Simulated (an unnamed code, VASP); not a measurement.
# Hf2Pd2Se2Br2O3 in VASP and in the unnamed code

Contents of INCAR:

```
SYSTEM = Hf2Pd2Se2Br2O3
ALGO = Normal
EDIFF = 1E-7
EDIFFG = -0.02
ENCUT = 600
GGA = PE
IBRION = 2
ISIF = 3
ISMEAR = -1
IVDW = 12
LASPH = .True.
LCHARG = .False.
LREAL = .False.
LWAVE = .False.
NELM = 100
NSW = 80
PREC = Accurate
SIGMA = 0.05
```

The input KPOINTS:

```
k-points
0
Gamma
  4 4 2
  0 0 0
```

POSCAR

```
Hf2Pd2Se2Br2O3
1.0
    5.7589900000      0.0000000000      0.0000000000
   -2.8794900000      4.9874300000      0.0000000000
    0.0000000000      0.0000000000      8.5254700000
Hf Pd Se Br O
2 2 2 2 3
Direct
    0.3333300000      0.6666700000      0.5420100000
    0.6666700000      0.3333300000      0.5420100000
    0.3333300000      0.6666700000      0.1288000000
    0.6666700000      0.3333300000      0.1288000000
    0.3333300000      0.6666700000      0.8557200000
    0.6666700000      0.3333300000      0.8557200000
    0.0000000000      0.0000000000      0.1389500000
    0.0000000000      0.0000000000      0.6538400000
    0.5000000000      0.0000000000      0.4296300000
    0.0000000000      0.5000000000      0.4296300000
    0.5000000000      0.5000000000      0.4296300000
```

Contents of input.yaml:

```yaml
crystal:
  lattice:
    - [5.75899, 0.0, 0.0]
    - [-2.87949, 4.98743, 0.0]
    - [0.0, 0.0, 8.52547]
  atoms:
    - { symbol: Hf, position: [0.33333, 0.66667, 0.54201] }
    - { symbol: Hf, position: [0.66667, 0.33333, 0.54201] }
    - { symbol: Pd, position: [0.33333, 0.66667, 0.1288] }
    - { symbol: Pd, position: [0.66667, 0.33333, 0.1288] }
    - { symbol: Se, position: [0.33333, 0.66667, 0.85572] }
    - { symbol: Se, position: [0.66667, 0.33333, 0.85572] }
    - { symbol: Br, position: [0.0, 0.0, 0.13895] }
    - { symbol: Br, position: [0.0, 0.0, 0.65384] }
    - { symbol: O, position: [0.5, 0.0, 0.42963] }
    - { symbol: O, position: [0.0, 0.5, 0.42963] }
    - { symbol: O, position: [0.5, 0.5, 0.42963] }
kpoints:
  mp_grid: { grid: [4, 4, 2] }
scf:
  occupations: { method: fermi_dirac, width: 0.05 }
hamiltonian:
  xc: pbe
  dispersion: d3bj
  pseudopotentials: { kind: all_electron, datasets: crystal }
output:
  forces: true
  stress: true
relax:
  f_tol: 0.02
  max_steps: 60
  cell: {}
```

Alike in both runs: task relaxation of cell and atoms; functional PBE; dispersion D3(BJ); k mesh 4 × 4 × 2; occupations fermi-dirac, width 0.05 eV; no spin polarisation.

|  | VASP | unnamed code |
| --- | --- | --- |
| version | VASP 6.6.1 | unnamed code |
| potentials or method | VASP PAW PBE potentials, release 64 (Hf_pv, Pd, Se, Br, O), cutoff 600 eV | all-electron PAW datasets made for the crystal |

The unnamed code gave:

```
gap on the k mesh at the Fermi level, each at its own relaxed structure (eV)  : none
relaxed volume (Å³/atom)                                                      : 20.71
relaxed length of the cell vector where the two differ most in proportion (Å) : 8.246
```

Q: Which values does VASP return?

A: gap on the k mesh at the Fermi level, each at its own relaxed structure (eV): none; relaxed volume (Å³/atom): 20.57; relaxed length of the cell vector where the two differ most in proportion (Å): 8.225.

A gap of «none» marks a metal or a gap that the smearing closes. The unnamed code ran all-electron here, and VASP with PAW potentials.

The k mesh is coarse, so the values compare programs but aren't converged. Neither program's run includes spin-orbit coupling. Noted on the unnamed code's run: the k mesh is thin for a metal, which can move the energy by tens of meV per atom.

Run times:

|  | VASP | unnamed code |
| --- | --- | --- |
| wall time | not given | 153 s |
| run on | 1 core | 8 threads |
| processor | Intel Xeon 6975P-C (Granite Rapids) | Intel Xeon Platinum 8375C (Ice Lake) |
| launch command | `mpirun -np 1 vasp_std > vasp.out` | `dft run input.yaml --threads 8 --pin off --max-ram 24576MiB --backend cpu --events-out ev --progress --plain --runs-dir out` |

Each run was timed once on a shared host, so it is rough. The unnamed code's time covers its whole relaxation, of 6 steps. The unnamed code was a development build.
